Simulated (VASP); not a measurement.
Runs of VASP 6.6.1 on Fe. The structure is cubic, space group Im-3m (No. 229). The conventional cell has a = 2.892 Å, b = 2.892 Å, c = 2.892 Å, α = 90.00°, β = 90.00°, γ = 90.00°. Within 3.3 Å of Fe (site symmetry m-3m) lie 14 Fe at 2.50 to 2.89 Å. 

```tsv
fixed moment (μB)	pressure (GPa)	moment (μB)
0.52	-34.5	0.52
1.56	-28.3	1.56
1.04	-31.9	1.04
-	(b)	(a)
```

Alike in all rows: task single point; level PBEsol; potentials or basis VASP PAW PBE potentials, release 64 (Fe); spin collinear, ferromagnetic start; cell as given; k mesh 13 × 13 × 13; cutoff (eV) 600; smearing gaussian 0.1 eV.

Problem. Fill in the values left out.

Solution. (a) 2.31; (b) -18.1.

Caveats: the cell stands under tension; the PAW data sets were made with another functional, which shifts forces and pressure a little; the total moment is fixed, so each spin has its own Fermi level and the state may be an excited one (at least some runs).

Timing: 4 timed runs behind this (PBEsol single point) took 28 to 33 s of wall time each, on one MPI rank of Intel Xeon 8481C. Launch command: `mpirun -np 1 vasp_std > vasp.out`. The hosts were shared with other jobs, which can slow a run.
